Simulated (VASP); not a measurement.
# NiO (Fm-3m) in VASP: single point with r2SCAN

Aim: the single point of NiO with r2SCAN.

Program: VASP 6.6.1. These are calculated values, not measurements. Logs are shortened: lines on timing, memory, paths and dates and some standing lists are left out, and cuts for length are marked.

### Step 1. The cell of the first run

It takes space group Fm-3m (No. 225, cubic). The conventional cell has a = 4.103 Å, b = 4.103 Å, c = 4.103 Å, α = 90.00°, β = 90.00°, γ = 90.00°. Ni (site symmetry m-3m) has 6 O at 2.05 Å within 2.7 Å. Within 2.7 Å of O (site symmetry m-3m) lie 6 Ni at 2.05 Å.

### Step 2. Single point, r2SCAN, collinear spin, ferromagnetic start

Contents of POSCAR:

```
NiO
1.0
    0.0000000000      2.0516245200      2.0516245200
    2.0516245200      0.0000000000      2.0516245200
    2.0516245200      2.0516245200      0.0000000000
Ni O
1 1
Direct
    0.0000000000      0.0000000000      0.0000000000
    0.5000000000      0.5000000000      0.5000000000
```

Contents of INCAR.step1:

```
SYSTEM = NiO
PREC = Accurate
ENCUT = 660
ISMEAR = 0
SIGMA = 0.0107
LREAL = .FALSE.
LASPH = .TRUE.
NELM = 200
ISPIN = 2
MAGMOM = 2 0
LMAXMIX = 4
NBANDS = 19
GGA = PE
ALGO = Normal
EDIFF = 1E-5
LWAVE = .TRUE.
LCHARG = .FALSE.
GGA_COMPAT = .FALSE.
```

Contents of INCAR.step2:

```
SYSTEM = NiO
PREC = Accurate
ENCUT = 660
EDIFF = 1E-6
ISMEAR = 0
SIGMA = 0.0107
LREAL = .FALSE.
LASPH = .TRUE.
NELM = 200
ALGO = Normal
ISIF = 2
LWAVE = .FALSE.
LCHARG = .FALSE.
ISPIN = 2
MAGMOM = 2 0
LORBIT = 11
LMAXMIX = 4
METAGGA = R2SCAN
LMIXTAU = .TRUE.
NBANDS = 19
ISTART = 1
GGA_COMPAT = .FALSE.
```

Contents of KPOINTS:

```
regular mesh
0
G
  7 7 7
  0 0 0
```

Potentials or basis: VASP PAW PBE potentials, release 64 (Ni, O).

Started as:

```bash
$ cat potpaw_PBE.64/Ni/POTCAR potpaw_PBE.64/O/POTCAR > POTCAR
$ cp INCAR.step1 INCAR
$ mpirun -np 1 vasp_std > vasp.out
$ cp INCAR.step2 INCAR
$ mpirun -np 1 vasp_std > vasp.out
```

OUTCAR:

```text
SYSTEM = NiO
   PREC = Accurate
   ENCUT = 660
   EDIFF = 1E-6
   ISMEAR = 0
   LREAL = .FALSE.
   LASPH = .TRUE.
   NELM = 200
   ISIF = 2
   ISPIN = 2
   LORBIT = 11
   METAGGA = R2SCAN
   ISTART = 1

 ion  position               nearest neighbor table
   1  0.000  0.000  0.000-   2 2.05   2 2.05   2 2.05   2 2.05   2 2.05   2 2.05
   2  0.500  0.500  0.500-   1 2.05   1 2.05   1 2.05   1 2.05   1 2.05   1 2.05

  LATTYP: Found a face centered cubic cell.
 ALAT       =     4.1032490400

  Lattice vectors:

 A1 = (   0.0000000000,   2.0516245200,   2.0516245200)
 A2 = (   2.0516245200,   0.0000000000,   2.0516245200)
 A3 = (   2.0516245200,   2.0516245200,   0.0000000000)

Analysis of symmetry for initial positions (statically):
=====================================================================
 Subroutine PRICEL returns:
 Original cell was already a primitive cell.

 Routine SETGRP: Setting up the symmetry group for a
 face centered cubic supercell.

 Subroutine GETGRP returns: Found 48 space group operations
 (whereof 48 operations were pure point group operations)
 out of a pool of 48 trial point group operations.

The static configuration has the point symmetry O_h .

Analysis of symmetry for dynamics (positions and initial velocities):
=====================================================================
 Subroutine PRICEL returns:
 Original cell was already a primitive cell.

 Routine SETGRP: Setting up the symmetry group for a
 face centered cubic supercell.

 Subroutine GETGRP returns: Found 48 space group operations
 (whereof 48 operations were pure point group operations)
 out of a pool of 48 trial point group operations.

The dynamic configuration has the point symmetry O_h .

Analysis of structural, dynamic, and magnetic symmetry:
=====================================================================
 Subroutine PRICEL returns:
 Original cell was already a primitive cell.

 Routine SETGRP: Setting up the symmetry group for a
 face centered cubic supercell.

 Subroutine GETGRP returns: Found 48 space group operations
 (whereof 48 operations were pure point group operations)
 out of a pool of 48 trial point group operations.

The overall configuration has the point symmetry O_h .

 Subroutine INISYM returns: Found 48 space group operations
 (whereof 48 operations are pure point group operations),
 and found     1 'primitive' translations

----------------------------------------------------------------------------------------

                                     Primitive cell

  volume of cell :      17.2712

  direct lattice vectors                    reciprocal lattice vectors
     0.000000000  2.051624520  2.051624520    -0.243709312  0.243709312  0.243709312
     2.051624520  0.000000000  2.051624520     0.243709312 -0.243709312  0.243709312
     2.051624520  2.051624520  0.000000000     0.243709312  0.243709312 -0.243709312

  length of vectors
     2.901435221  2.901435221  2.901435221     0.422116910  0.422116910  0.422116910

  position of ions in fractional coordinates (direct lattice)
     0.000000000  0.000000000  0.000000000
     0.500000000  0.500000000  0.500000000

  ion indices of the primitive-cell ions
   primitive index   ion index
                 1           1
                 2           2

----------------------------------------------------------------------------------------

 KPOINTS: regular mesh

Automatic generation of k-mesh.
 Grid dimensions read from file:
 generate k-points for:    7    7    7

 Generating k-lattice:

  Cartesian coordinates                     Fractional coordinates (reciprocal lattice)
    -0.034815616  0.034815616  0.034815616     0.142857143  0.000000000  0.000000000
     0.034815616 -0.034815616  0.034815616     0.000000000  0.142857143  0.000000000
     0.034815616  0.034815616 -0.034815616     0.000000000  0.000000000  0.142857143

  Length of vectors
     0.060302416  0.060302416  0.060302416

  Shift w.r.t. Gamma in fractional coordinates (k-lattice)
     0.000000000  0.000000000  0.000000000

 Subroutine IBZKPT returns following result:
 ===========================================

 Found     20 irreducible k-points:

 Following reciprocal coordinates:
            Coordinates               Weight
  0.000000  0.000000  0.000000      1.000000
  0.142857  0.000000  0.000000      8.000000
  0.285714  0.000000  0.000000      8.000000
  0.428571  0.000000  0.000000      8.000000
  0.142857  0.142857  0.000000      6.000000
  0.285714  0.142857  0.000000     24.000000
[... 12 lines left out ...]
 -0.428571  0.428571  0.142857     24.000000
 -0.285714  0.428571  0.142857     24.000000
   k-points           NKPTS =     20   k-points in BZ     NKDIM =     20   number of bands    NBANDS=     19
   number of dos      NEDOS =    301   number of ions     NIONS =      2
   total plane-waves  NPLWV =  13824
   dimension x,y,z NGX =    24 NGY =   24 NGZ =   24
   dimension x,y,z NGXF=    48 NGYF=   48 NGZF=   48
   ions per type =               1   1
   NGX,Y,Z   is equivalent  to a cutoff of  13.75, 13.75, 13.75 a.u.
   NGXF,Y,Z  is equivalent  to a cutoff of  27.50, 27.50, 27.50 a.u.
 SYSTEM =  NiO
   PREC   = accura    normal or accurate (medium, high low for compatibility)
   ISTART =      1    job   : 0-new  1-cont  2-samecut
   ICHARG =      0    charge: 1-file 2-atom 10-const
   ISPIN  =      2    spin polarized calculation?
   LNONCOLLINEAR =      F non collinear calculations
   LSORBIT =      F    spin-orbit coupling
   LASPH  =      T    aspherical Exc in radial PAW
   ENCUT  =  660.0 eV  48.51 Ry    6.96 a.u.   6.08  6.08  6.08*2*pi/ulx,y,z
   NELM   =    200;   NELMIN=  2; NELMDL=  0     # of ELM steps
   EDIFF  = 0.1E-05   stopping-criterion for ELM
   LREAL  =      F    real-space projection
   EDIFFG = 0.1E-04   stopping-criterion for IOM
   NSW    =      0    number of steps for IOM
   IBRION =     -1    ionic relax: 0-MD 1-quasi-New 2-CG
   NFREE  =      0    steps in history (QN), initial steepest desc. (CG)
   ISIF   =      2    stress and relaxation
   ISYM   =      2    0-nonsym 1-usesym 2-fastsym
   POTIM  = 0.5000    time-step for ionic-motion
   TEBEG  =    0.0;   TEEND  =   0.0 temperature during run
   PSTRESS=    0.0 pullay stress
   NELECT =      16.0000    total number of electrons
   NUPDOWN=      -1.0000    fix difference up-down
   EMIN   =  10.00;   EMAX   =-10.00  energy-range for DOS
   EFERMI =   0.00;   METHOD = LEGACY
   ISMEAR =     0;   SIGMA  =   0.01  broadening in eV -4-tet -1-fermi 0-gaus
   EFERMI_NEDOS =   21; number of points for ismear=-14 and -15
   IALGO  =     38    algorithm
   IMIX   =      4    mixing-type and parameters
     AMIX     =   0.40;   BMIX     =  1.00
     AMIX_MAG =   1.60;   BMIX_MAG =  1.00
  volume/ion in A,a.u.               =       8.64        58.28
  Fermi-wavevector in a.u.,A,eV,Ry     =   1.595905  3.015823 34.652838  2.546912
  Thomas-Fermi vector in A             =   2.693750
   LORBIT       =     11    0 simple, 1 ext, 2 COOP (PROOUT), +10 PAW based schemes
   METAGGA = R2SCAN    functional components
   LHFCALC =     F    Hartree Fock is set to
   AEXX    =    0.0000 exact exchange contribution
   IVDW    =     0    specifies the selected vdW correction
   LEPSILON=     F    determine dielectric tensor
   LRPA    =     F    only Hartree local field effects (RPA)
 spin polarized calculation
 Gauss-broadening in eV      SIGMA  =   0.01
  energy-cutoff  :      660.00
  volume of cell :       17.27
 maximum number of plane-waves:       674
   NGX = 13   NGY = 13   NGZ = 13

 number of electron      15.9999989 magnetization       2.0000887

 Free energy of the ion-electron system (eV)
  ---------------------------------------------------
  ext. energy  EPLUGINS =         0.00000000
  ---------------------------------------------------
  free energy    TOTEN  =       -20.06703744 eV

  energy without entropy =      -20.06703744  energy(sigma->0) =      -20.06703744

 E-fermi :   8.4740     XC(G=0): -13.7525

 val. band max:        8.3260153159   @ k =   0.4286   0.0000   0.0000
 cond. band min:       8.9418455434   @ k =   0.0000   0.0000   0.0000
 fundamental gap:      0.6158302276
 Fermi energy:         8.4740000042

 spin component 1

 k-point     1 :       0.0000    0.0000    0.0000
  band No.  band energies     occupation
      1     -13.3070      1.00000
      2       4.2601      1.00000
      3       4.2603      1.00000
      4       5.1071      1.00000
      5       5.1072      1.00000
      6       5.1072      1.00000
[... 11 lines left out ...]
     18      35.8591      0.00000
     19      35.8593      0.00000
[... 397 lines left out ...]
 k-point    20 :      -0.2857    0.4286    0.1429
  band No.  band energies     occupation
      1     -11.6799      1.00000
      2       1.4026      1.00000
      3       1.6416      1.00000
      4       2.0545      1.00000
      5       5.1453      1.00000
      6       5.9747      1.00000
[... 11 lines left out ...]
     18      42.1427      0.00000
     19      45.8210      0.00000
 Fermi energy:         8.4740000042

 spin component 2

 k-point     1 :       0.0000    0.0000    0.0000
  band No.  band energies     occupation
      1     -12.7693      1.00000
      2       5.9869      1.00000
      3       5.9872      1.00000
      4       5.9873      1.00000
      5       5.9895      1.00000
      6       5.9895      1.00000
[... 11 lines left out ...]
     18      36.9220      0.00000
     19      36.9236      0.00000
[... 397 lines left out ...]
 k-point    20 :      -0.2857    0.4286    0.1429
  band No.  band energies     occupation
      1     -10.9951      1.00000
      2       2.1076      1.00000
      3       2.1401      1.00000
      4       3.4915      1.00000
      5       6.7374      1.00000
      6       6.9181      1.00000
[... 11 lines left out ...]
     18      43.0386      0.00000
     19      46.4010      0.00000

------------------------ aborting loop because EDIFF is reached ----------------------------------------

  FORCE on cell =-STRESS in cart. coord.  units (eV):
  Direction    XX          YY          ZZ          XY          YZ          ZX
  --------------------------------------------------------------------------------------
  -------------------------------------------------------------------------------------
  Total        1.6134688      1.6134688      1.6134688      0.0000000      0.0000000      0.0000000
  in kB      149.6744010    149.6744010    149.6744010      0.0000000      0.0000000      0.0000000
  external PRESSURE =     149.6744010 kB  Pullay stress =       0.0000000 kB

 VOLUME and BASIS-vectors are now :
 -----------------------------------------------------------------------------
  energy-cutoff  :      660.00
  volume of cell :       17.27
      direct lattice vectors                 reciprocal lattice vectors
     0.000000000  2.051624520  2.051624520    -0.243709312  0.243709312  0.243709312
     2.051624520  0.000000000  2.051624520     0.243709312 -0.243709312  0.243709312
     2.051624520  2.051624520  0.000000000     0.243709312  0.243709312 -0.243709312

 POSITION                                       TOTAL-FORCE (eV/Angst)
 -----------------------------------------------------------------------------------
      0.00000      0.00000      0.00000         0.000000      0.000000      0.000000
      2.05162      2.05162      2.05162         0.000000      0.000000      0.000000
 -----------------------------------------------------------------------------------
    total drift:                                0.000000     -0.000000     -0.000000

  FREE ENERGIE OF THE ION-ELECTRON SYSTEM (eV)
  ---------------------------------------------------
  free  energy   TOTEN  =       -20.0670374379 eV

  energy  without entropy=      -20.0670374379  energy(sigma->0) =      -20.06703744

 total charge

# of ion       s       p       d       tot
------------------------------------------
    1        0.356   0.464   8.213   9.033
    2        1.551   3.531   0.000   5.083
--------------------------------------------------
tot          1.907   3.996   8.213  14.116

 magnetization (x)

# of ion       s       p       d       tot
------------------------------------------
    1        0.012   0.013   1.662   1.687
    2        0.030   0.252   0.000   0.282
--------------------------------------------------
tot          0.042   0.265   1.662   1.969
```

Wall time 91 s (1 thread of Intel Xeon (Emerald Rapids), shared host); peak memory 0.17 GiB.

Results:

```
Free energy                                           : -20.0670 eV
Pressure                                              : 15.0 GPa
Band gap on the k mesh                                : 0.62 eV (least direct gap 1.90 eV)
Net moment                                            : 2.00 μB per cell
Site moments                                          : Ni +1.69; O +0.28 μB
Valence electrons inside the program's atomic spheres : Ni 9.03; O 5.08
```

Caveat: the cell stands under pressure; the PAW data sets were made with another functional, which shifts forces and pressure a little; an odd mesh through Γ misses points on the zone boundary, where band edges can lie; a cell with one magnetic atom can't hold antiferromagnetic order, which such compounds often take.
